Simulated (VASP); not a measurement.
# BaO in VASP: further runs, part 2 of 2

VASP 6.6.1.

## (4) Electric field gradients, LDA (equal xx and yy strain of +2 %)

INCAR

```
ALGO = Normal
EDIFF = 1E-8
ENCUT = 520
GGA_COMPAT = False
ISIF = 2
ISMEAR = -1
LASPH = True
LCHARG = False
LEFG = True
LREAL = False
LWAVE = False
NBANDS = 15
NELM = 120
PREC = Accurate
SIGMA = 0.02
```

KPOINTS

```
k-points
0
Gamma
  8 8 8
```

POSCAR

```
BaO
1.0
    0.0000000000      2.8050000000      2.7500000000
    2.8050000000      0.0000000000      2.7500000000
    2.8050000000      2.8050000000      0.0000000000
Ba O
1 1
Direct
    0.0000000000      0.0000000000      0.0000000000
    0.5000000000      0.5000000000      0.5000000000
```

Potentials or basis: VASP PAW LDA potentials, release 64 (Ba_sv, O).

Launch:

```bash
$ cat potpaw_LDA.64/Ba_sv/POTCAR potpaw_LDA.64/O/POTCAR > POTCAR
$ mpirun -np 1 vasp_std > vasp.out
```

OUTCAR:

```text
EDIFF = 1E-8
   ENCUT = 520
   ISIF = 2
   ISMEAR = -1
   LASPH = True
   LREAL = False
   NELM = 120
   PREC = Accurate

 ion  position               nearest neighbor table
   1  0.000  0.000  0.000-   2 2.75   2 2.75   2 2.81   2 2.81   2 2.81   2 2.81
   2  0.500  0.500  0.500-   1 2.75   1 2.75   1 2.81   1 2.81   1 2.81   1 2.81

  LATTYP: Found a body centered tetragonal cell.
 ALAT       =     3.9668690425
 C/A-ratio  =     1.3864838847

  Lattice vectors:

 A1 = (   0.0000000000,  -2.8050000000,  -2.7500000000)
 A2 = (   0.0000000000,   2.8050000000,  -2.7500000000)
 A3 = (   2.8050000000,   0.0000000000,   2.7500000000)

Analysis of symmetry for initial positions (statically):
[... 643 lines left out ...]

  energy  without entropy=      -13.0823888108  energy(sigma->0) =      -13.08238881

 Electric field gradients (V/A^2)
---------------------------------------------------------------------
 ion       V_xx      V_yy      V_zz      V_xy      V_xz      V_yz
---------------------------------------------------------------------
   1      16.013    16.013   -32.025    -0.000    -0.000    -0.000
   2       3.897     3.897    -7.793     0.000     0.000     0.000
---------------------------------------------------------------------

 Electric field gradients after diagonalization (V/A^2)
 (convention: |V_zz| > |V_xx| > |V_yy|)
----------------------------------------------------------------------
 ion       V_xx      V_yy      V_zz     asymmetry (V_yy - V_xx)/ V_zz
----------------------------------------------------------------------
   1      16.013    16.013   -32.025       0.000
   2       3.897     3.896    -7.793       0.000
----------------------------------------------------------------------

           NMR quadrupolar parameters

 Cq : quadrupolar parameter    Cq=e*Q*V_zz/h
 eta: asymmetry parameters     (V_yy - V_xx)/ V_zz
 Q  : nuclear electric quadrupole moment in mb (millibarn)
----------------------------------------------------------------------
 ion       Cq(MHz)       eta       Q (mb)
----------------------------------------------------------------------
   1      -0.077       0.000       1.000
   2      -0.019       0.000       1.000
----------------------------------------------------------------------
```

OSZICAR:

```text
N       E                     dE             d eps       ncg     rms          rms(c)
DAV:   1     0.760750898076E+02    0.76075E+02   -0.78150E+03  1770   0.991E+02
DAV:   2    -0.118173681931E+02   -0.87892E+02   -0.78226E+02  2494   0.199E+02
DAV:   3    -0.155997193226E+02   -0.37824E+01   -0.37567E+01  2261   0.411E+01
DAV:   4    -0.156473564847E+02   -0.47637E-01   -0.47615E-01  2151   0.474E+00
DAV:   5    -0.156485315468E+02   -0.11751E-02   -0.11751E-02  2138   0.614E-01    0.930E+00
DAV:   6    -0.134452967665E+02    0.22032E+01   -0.85449E+00  1861   0.212E+01    0.641E+00
DAV:   7    -0.131488816449E+02    0.29642E+00   -0.75493E-01  2009   0.653E+00    0.215E+00
DAV:   8    -0.130853317071E+02    0.63550E-01   -0.11314E-01  2288   0.305E+00    0.607E-01
DAV:   9    -0.130823233401E+02    0.30084E-02   -0.10686E-02  2071   0.897E-01    0.194E-01
DAV:  10    -0.130824156148E+02   -0.92275E-04   -0.12822E-03  2008   0.286E-01    0.662E-02
DAV:  11    -0.130823987771E+02    0.16838E-04   -0.16801E-04  2050   0.117E-01    0.338E-02
DAV:  12    -0.130823889800E+02    0.97972E-05   -0.82709E-06  2190   0.270E-02    0.407E-03
DAV:  13    -0.130823888076E+02    0.17237E-06   -0.10059E-06  2050   0.673E-03    0.155E-03
DAV:  14    -0.130823888753E+02   -0.67747E-07   -0.16489E-07  2155   0.331E-03    0.153E-03
DAV:  15    -0.130823888119E+02    0.63383E-07   -0.99473E-08  2099   0.264E-03    0.106E-04
DAV:  16    -0.130823888109E+02    0.10937E-08   -0.43388E-09  1152   0.511E-04
   1 F= -.13082389E+02 E0= -.13082389E+02  d E =-.483951E-11
```

Wall time 27 s (1 thread of Intel Xeon Platinum 8559C (Emerald Rapids), shared host); peak memory 0.17 GiB.

What came out:

| Property | Result |
| --- | --- |
| Free energy | -13.0824 eV |
| Pressure | -3.7 GPa |
| Band gap on the k mesh | 1.76 eV, direct |

Stress tensor (GPa, compression positive):
```
-4.28  0.00  0.00
 0.00 -4.28  0.00
 0.00  0.00 -2.62
```

Levels at points of the mesh, in eV from the valence-band top:
```csv
k point,band 5,band 6,band 7,band 8,band 9,band 10,band 11,band 12
"(0.00, 0.00, 0.00)",-10.37,-0.43,-0.43,-0.33,3.16,4.49,4.49,4.63
"(0.50, 0.00, 0.00)",-10.44,-2.09,-1.52,-1.52,4.73,6.97,7.03,7.78
"(0.50, 0.50, 0.00)",-10.98,-0.25,-0.25,0.00,1.76,5.80,8.74,8.98
"(0.50, 0.00, 0.50)",-10.91,-0.28,-0.15,-0.12,1.83,5.78,8.77,8.95
```

Electric field gradients, principal values (V/Å²):
```tsv
atom	least	middle	greatest (by size)
1 Ba	16.013	16.013	-32.025
2 O	3.896	3.897	-7.793
```

Caveat: the cell differs from its parent crystal (equal xx and yy strain of +2 %); without QUAD_EFG the Cq values of the log hold for a quadrupole moment of 1 mb, not for the nuclei; spin-orbit coupling is left out, which moves the levels of the heavy elements. A k mesh can miss the band edges.

## (5) Electric field gradients, LDA (volume scaled by 0.94)

INCAR

```
ALGO = Normal ; EDIFF = 1E-8
ENCUT = 520 ; GGA_COMPAT = F
ISIF = 2 ; ISMEAR = -1
LASPH = T ; LCHARG = F
LEFG = T ; LREAL = F
LWAVE = F ; NBANDS = 15
NELM = 120 ; PREC = Accurate
SIGMA = 0.02
```

KPOINTS is that of step 4.

POSCAR

```
BaO
1.0
    0.0000000000      2.6938617990      2.6938617990
    2.6938617990      0.0000000000      2.6938617990
    2.6938617990      2.6938617990      0.0000000000
Ba O
1 1
Direct
    0.0000000000      0.0000000000      0.0000000000
    0.5000000000      0.5000000000      0.5000000000
```

Potentials or basis: VASP PAW LDA potentials, release 64 (Ba_sv, O).

Launch:

```bash
$ cat potpaw_LDA.64/Ba_sv/POTCAR potpaw_LDA.64/O/POTCAR > POTCAR
$ mpirun -np 1 vasp_std > vasp.out
```

OUTCAR:

```text
EDIFF = 1E-8
   ENCUT = 520
   ISIF = 2
   ISMEAR = -1
   LASPH = T
   LREAL = F
   NELM = 120
   PREC = Accurate

 ion  position               nearest neighbor table
   1  0.000  0.000  0.000-   2 2.69   2 2.69   2 2.69   2 2.69   2 2.69   2 2.69
   2  0.500  0.500  0.500-   1 2.69   1 2.69   1 2.69   1 2.69   1 2.69   1 2.69

  LATTYP: Found a face centered cubic cell.
 ALAT       =     5.3877235980

  Lattice vectors:

 A1 = (   0.0000000000,   2.6938617990,   2.6938617990)
 A2 = (   2.6938617990,   0.0000000000,   2.6938617990)
 A3 = (   2.6938617990,   2.6938617990,   0.0000000000)

Analysis of symmetry for initial positions (statically):
=====================================================================
 Subroutine PRICEL returns:
 Original cell was already a primitive cell.

 Routine SETGRP: Setting up the symmetry group for a
 face centered cubic supercell.

 Subroutine GETGRP returns: Found 48 space group operations
 (whereof 48 operations were pure point group operations)
 out of a pool of 48 trial point group operations.

The static configuration has the point symmetry O_h .

Analysis of symmetry for dynamics (positions and initial velocities):
=====================================================================
 Subroutine PRICEL returns:
 Original cell was already a primitive cell.

 Routine SETGRP: Setting up the symmetry group for a
 face centered cubic supercell.

 Subroutine GETGRP returns: Found 48 space group operations
 (whereof 48 operations were pure point group operations)
 out of a pool of 48 trial point group operations.

The dynamic configuration has the point symmetry O_h .

 Subroutine INISYM returns: Found 48 space group operations
 (whereof 48 operations are pure point group operations),
 and found     1 'primitive' translations

----------------------------------------------------------------------------------------

                                     Primitive cell

  volume of cell :      39.0981

  direct lattice vectors                    reciprocal lattice vectors
     0.000000000  2.693861799  2.693861799    -0.185607146  0.185607146  0.185607146
     2.693861799  0.000000000  2.693861799     0.185607146 -0.185607146  0.185607146
     2.693861799  2.693861799  0.000000000     0.185607146  0.185607146 -0.185607146

  length of vectors
     3.809695891  3.809695891  3.809695891     0.321481007  0.321481007  0.321481007

  position of ions in fractional coordinates (direct lattice)
     0.000000000  0.000000000  0.000000000
     0.500000000  0.500000000  0.500000000

  ion indices of the primitive-cell ions
   primitive index   ion index
                 1           1
                 2           2

----------------------------------------------------------------------------------------

 KPOINTS: k-points

Automatic generation of k-mesh.
 Grid dimensions read from file:
 generate k-points for:    8    8    8

 Generating k-lattice:

[... 73 lines left out ...]
   NUPDOWN=      -1.0000    fix difference up-down
   EMIN   =  10.00;   EMAX   =-10.00  energy-range for DOS
   EFERMI =   0.00;   METHOD = LEGACY
   ISMEAR =    -1;   SIGMA  =   0.02  broadening in eV -4-tet -1-fermi 0-gaus
   EFERMI_NEDOS =   21; number of points for ismear=-14 and -15
   IALGO  =     38    algorithm
   IMIX   =      4    mixing-type and parameters
     AMIX     =   0.40;   BMIX     =  1.00
     AMIX_MAG =   1.60;   BMIX_MAG =  1.00
  volume/ion in A,a.u.               =      19.55       131.92
  Fermi-wavevector in a.u.,A,eV,Ry     =   1.215429  2.296827 20.099439  1.477267
  Thomas-Fermi vector in A             =   2.350816
   LORBIT       =      0    0 simple, 1 ext, 2 COOP (PROOUT), +10 PAW based schemes
   GGA     = CA    functional components
   LHFCALC =     F    Hartree Fock is set to
   AEXX    =    0.0000 exact exchange contribution
   IVDW    =     0    specifies the selected vdW correction
   LEPSILON=     F    determine dielectric tensor
   LRPA    =     F    only Hartree local field effects (RPA)
 non-spin polarized calculation
  energy-cutoff  :      520.00
  volume of cell :       39.10
 maximum number of plane-waves:      1067
   NGX = 15   NGY = 15   NGZ = 15

 number of electron      16.0000000 magnetization

 Free energy of the ion-electron system (eV)
  ---------------------------------------------------
  ext. energy  EPLUGINS =         0.00000000
  ---------------------------------------------------
  free energy    TOTEN  =       -13.07997005 eV

  energy without entropy =      -13.07997005  energy(sigma->0) =      -13.07997005

 E-fermi :   2.5949     XC(G=0): -10.4502

 val. band max:        2.1801296515   @ k =   0.5000   0.5000   0.0000
 cond. band min:       3.6615148531   @ k =   0.5000   0.5000   0.0000
 fundamental gap:      1.4813852016
 Fermi energy:         2.5949349934

 k-point     1 :       0.0000    0.0000    0.0000
  band No.  band energies     occupation
      1     -23.6511      2.00000
      2     -12.7869      2.00000
      3      -7.9725      2.00000
      4      -7.9725      2.00000
      5      -7.9725      2.00000
      6       1.5702      2.00000
      7       1.5702      2.00000
      8       1.5702      2.00000
      9       5.8445      0.00000
     10       6.6834      0.00000
     11       6.6834      0.00000
     12       6.6834      0.00000
     13       9.2176      0.00000
     14       9.2176      0.00000
[... 401 lines left out ...]
      2     -13.6122      2.00000
      3      -8.8043      2.00000
      4      -8.7699      2.00000
      5      -8.0771      2.00000
      6       0.2194      2.00000
      7       1.0001      2.00000
      8       1.0486      2.00000
      9       6.9222      0.00000
     10       7.5647      0.00000
     11      10.2810      0.00000
     12      10.4633      0.00000
     13      12.8045      0.00000
     14      14.3933      0.00000
     15      14.7819      0.00000

 [... further k-points ...]
[... 5 lines left out ...]
  --------------------------------------------------------------------------------------
  -------------------------------------------------------------------------------------
  Total        1.1909478      1.1909478      1.1909478      0.0000000     -0.0000000     -0.0000000
  in kB       48.8030964     48.8030964     48.8030964      0.0000000     -0.0000000     -0.0000000
  external PRESSURE =      48.8030964 kB  Pullay stress =       0.0000000 kB

 VOLUME and BASIS-vectors are now :
 -----------------------------------------------------------------------------
  energy-cutoff  :      520.00
  volume of cell :       39.10
      direct lattice vectors                 reciprocal lattice vectors
     0.000000000  2.693861799  2.693861799    -0.185607146  0.185607146  0.185607146
     2.693861799  0.000000000  2.693861799     0.185607146 -0.185607146  0.185607146
     2.693861799  2.693861799  0.000000000     0.185607146  0.185607146 -0.185607146

 POSITION                                       TOTAL-FORCE (eV/Angst)
 -----------------------------------------------------------------------------------
      0.00000      0.00000      0.00000         0.000000     -0.000000     -0.000000
      2.69386      2.69386      2.69386        -0.000000      0.000000      0.000000
 -----------------------------------------------------------------------------------
    total drift:                                0.000000      0.000000      0.000000

  FREE ENERGIE OF THE ION-ELECTRON SYSTEM (eV)
  ---------------------------------------------------
  free  energy   TOTEN  =       -13.0799700469 eV

  energy  without entropy=      -13.0799700469  energy(sigma->0) =      -13.07997005

 Electric field gradients (V/A^2)
---------------------------------------------------------------------
 ion       V_xx      V_yy      V_zz      V_xy      V_xz      V_yz
---------------------------------------------------------------------
   1      -0.000    -0.000     0.000     0.000     0.000     0.000
   2       0.000     0.000    -0.000     0.004     0.004     0.004
---------------------------------------------------------------------

 Electric field gradients after diagonalization (V/A^2)
 (convention: |V_zz| > |V_xx| > |V_yy|)
----------------------------------------------------------------------
 ion       V_xx      V_yy      V_zz     asymmetry (V_yy - V_xx)/ V_zz
----------------------------------------------------------------------
   1      -0.000    -0.000     0.000       0.000
   2      -0.004    -0.004     0.008       0.000
----------------------------------------------------------------------

           NMR quadrupolar parameters

 Cq : quadrupolar parameter    Cq=e*Q*V_zz/h
 eta: asymmetry parameters     (V_yy - V_xx)/ V_zz
 Q  : nuclear electric quadrupole moment in mb (millibarn)
----------------------------------------------------------------------
 ion       Cq(MHz)       eta       Q (mb)
----------------------------------------------------------------------
   1       0.000       0.000       1.000
   2       0.000       0.000       1.000
----------------------------------------------------------------------
```

stdout:

```text
POSCAR found type information on POSCAR BaO
 POSCAR found :  2 types and       2 ions
 scaLAPACK will be used
 LDA part: xc-table for (Slater(with rela. corr.)+CA(PZ))
 , standard interpolation
 POSCAR, INCAR and KPOINTS ok, starting setup
 FFT: planning ... GRIDC
 FFT: planning ... GRID_SOFT
 FFT: planning ... GRID
 WAVECAR not read
 entering main loop
ion   1

ion   2
```

Wall time 33 s (1 thread of Intel Xeon 8259CL, shared host); peak memory 0.15 GiB.

What came out:

```
Free energy            : -13.0800 eV
Pressure               : 4.9 GPa
Band gap on the k mesh : 1.48 eV, direct
```

Caveat: without QUAD_EFG the Cq values of the log hold for a quadrupole moment of 1 mb, not for the nuclei; spin-orbit coupling is left out, which moves the levels of the heavy elements.

## (6) Electric field gradients, LDA (volume scaled by 0.94)

INCAR

```
ALGO     = Normal         # electronic algorithm
EDIFF    = 1E-8           # SCF threshold, eV
ENCUT    = 520            # plane-wave cutoff, eV
GGA      = CA             # functional
GGA_COMPAT= F            
ISIF     = 2              # what is computed and relaxed
ISMEAR   = -1             # smearing method
LASPH    = T              # aspherical terms in the spheres
LCHARG   = F              # write CHGCAR
LEFG     = T            
LREAL    = F              # projectors in reciprocal space
LWAVE    = F              # write WAVECAR
NBANDS   = 15             # bands
NELM     = 120            # most SCF steps
PREC     = Accurate       # precision mode
SIGMA    = 0.02           # smearing width, eV
```

KPOINTS is that of step 5.

POSCAR is that of step 5.

Potentials or basis: VASP PAW LDA potentials, release 64 (Ba_sv, O).

Launch:

```bash
$ cat potpaw_LDA.64/Ba_sv/POTCAR potpaw_LDA.64/O/POTCAR > POTCAR
$ mpirun -np 1 vasp_std > vasp.out
```

OUTCAR:

```text
EDIFF = 1E-8
   ENCUT = 520
   GGA = CA
   ISIF = 2
   ISMEAR = -1
   LASPH = T
   LREAL = F
   NELM = 120
   PREC = Accurate

 ion  position               nearest neighbor table
   1  0.000  0.000  0.000-   2 2.69   2 2.69   2 2.69   2 2.69   2 2.69   2 2.69
   2  0.500  0.500  0.500-   1 2.69   1 2.69   1 2.69   1 2.69   1 2.69   1 2.69

  LATTYP: Found a face centered cubic cell.
 ALAT       =     5.3877235980

  Lattice vectors:

 A1 = (   0.0000000000,   2.6938617990,   2.6938617990)
 A2 = (   2.6938617990,   0.0000000000,   2.6938617990)
[... 643 lines left out ...]
  ---------------------------------------------------
  free  energy   TOTEN  =       -13.0799700469 eV

  energy  without entropy=      -13.0799700469  energy(sigma->0) =      -13.07997005

 Electric field gradients (V/A^2)
---------------------------------------------------------------------
 ion       V_xx      V_yy      V_zz      V_xy      V_xz      V_yz
---------------------------------------------------------------------
   1      -0.000    -0.000     0.000     0.000     0.000     0.000
   2       0.000     0.000    -0.000     0.004     0.004     0.004
---------------------------------------------------------------------

 Electric field gradients after diagonalization (V/A^2)
 (convention: |V_zz| > |V_xx| > |V_yy|)
----------------------------------------------------------------------
 ion       V_xx      V_yy      V_zz     asymmetry (V_yy - V_xx)/ V_zz
----------------------------------------------------------------------
   1      -0.000    -0.000     0.000       0.000
   2      -0.004    -0.004     0.008       0.000
----------------------------------------------------------------------

           NMR quadrupolar parameters

 Cq : quadrupolar parameter    Cq=e*Q*V_zz/h
 eta: asymmetry parameters     (V_yy - V_xx)/ V_zz
 Q  : nuclear electric quadrupole moment in mb (millibarn)
----------------------------------------------------------------------
 ion       Cq(MHz)       eta       Q (mb)
----------------------------------------------------------------------
   1       0.000       0.000       1.000
   2       0.000       0.000       1.000
----------------------------------------------------------------------
```

Wall time 34 s (1 thread of Intel Xeon 8259CL, shared host); peak memory 0.15 GiB.

Results:

```
Free energy            : -13.0800 eV
Pressure               : 4.9 GPa
Band gap on the k mesh : 1.48 eV, direct
```

Caveat: without QUAD_EFG the Cq values of the log hold for a quadrupole moment of 1 mb, not for the nuclei; spin-orbit coupling is left out, which moves the levels of the heavy elements.

## (7) Summary

```tsv
cell	gap on the mesh (eV)	pressure (GPa)
a = 3.948, b = 3.948, c = 3.889 Å, angles 60.5, 60.5, 59.0°, 2 atoms	1.76	-3.0
a = 3.928, b = 3.928, c = 3.967 Å, angles 59.7, 59.7, 60.7°, 2 atoms	1.76	-3.7
a = 3.810 Å, angles 60.0°, 2 atoms	1.48	4.9
```

Alike in all rows: task electric field gradients; level LDA; potentials or basis VASP PAW LDA potentials, release 64 (Ba_sv, O); no spin polarisation; k mesh 8 × 8 × 8; cutoff (eV) 520; smearing fermi-dirac 0.02 eV.

Caveats: spin-orbit coupling is left out, which moves the levels of the heavy elements.

Absolute energies hang on the potentials; compare differences alone.
